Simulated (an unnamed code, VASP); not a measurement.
InSb3 in VASP and in the unnamed code

File INCAR:

```
SYSTEM = InSb3
PREC = Accurate ; ENCUT = 520
EDIFF = 1E-6 ; ISMEAR = 0
SIGMA = 0.15 ; LREAL = .FALSE.
LASPH = .TRUE. ; NELM = 100
ALGO = Normal ; ISIF = 2
LWAVE = .FALSE. ; LCHARG = .FALSE.
GGA = PE ; NBANDS = 22
```

KPOINTS

```
regular mesh
0
G
  10 10 10
  0 0 0
```

The input POSCAR:

```
InSb3
1.0
    4.9747285318      0.0000000000      0.0000000000
    0.0000000000      4.9747285318      0.0000000000
    0.0000000000      0.0000000000      4.1469337041
In Sb
1 3
Direct
    0.0000000000      0.0000000000      0.0000000000
    0.5000000000      0.0000000000      0.5000000000
    0.0000000000      0.5000000000      0.5000000000
    0.5000000000      0.5000000000      0.0000000000
```

Input for the unnamed code:

```yaml
crystal:
  lattice:
    - [4.9747285318, 0.0, 0.0]
    - [0.0, 4.9747285318, 0.0]
    - [0.0, 0.0, 4.1469337041]
  atoms:
    - { symbol: In, position: [0.0, 0.0, 0.0] }
    - { symbol: Sb, position: [0.5, 0.0, 0.5] }
    - { symbol: Sb, position: [0.0, 0.5, 0.5] }
    - { symbol: Sb, position: [0.5, 0.5, 0.0] }
basis:
  ecutwfc: 420
kpoints:
  mp_grid: { grid: [10, 10, 10] }
hamiltonian:
  xc: pbe
  pseudopotentials: { kind: paw, paw: { folder: soft_1 } }
scf:
  occupations: { method: gaussian, width: 0.15 }
output:
  forces: true
  stress: true
  eigenvalues: true
```

Alike in both runs: task single point; functional PBE; k mesh 10 × 10 × 10; occupations gaussian, width 0.15 eV; no spin polarisation.

|  | VASP | unnamed code |
| --- | --- | --- |
| version | VASP 6.6.1 | unnamed code |
| potentials or method | VASP PAW PBE potentials, release 64 (In_d, Sb) | scalar-relativistic, plane waves, PAW |
| plane-wave cutoff (eV) | 520 | 420 |
| valence electrons in the cell | 28 | 58 |

|  | VASP | unnamed code | unnamed code less VASP |
| --- | --- | --- | --- |
| gap on the k mesh at the Fermi level (eV) | none | none | - |
| pressure (GPa) | 4.6 | 4.7 | +0.08 |
| traceless stress, the component that is largest in VASP (GPa) | -1.33 | -1.33 | 0.000 |

A gap of «none» marks a metal or a gap that the smearing closes. VASP's potentials hold 28 valence electrons a cell and the unnamed code's 58, so a difference there can come from the potentials and not from the codes.

Spin-orbit coupling is off throughout.

Run times:

|  | VASP | unnamed code |
| --- | --- | --- |
| wall time | not given | 23 s |
| run on | 1 core | 2 threads |
| processor | Intel Xeon 6975P-C (Granite Rapids) | Arm Neoverse N1 |
| launch command | `mpirun -np 1 vasp_std > vasp.out` | `dft run input.yaml --threads 2 --pin off --max-ram 4096MiB --backend cpu --events-out ev --progress --plain --runs-dir out` |

Each run was timed once on a shared host, so it is rough. A run may also have computed things that aren't shown. The unnamed code was a development build.
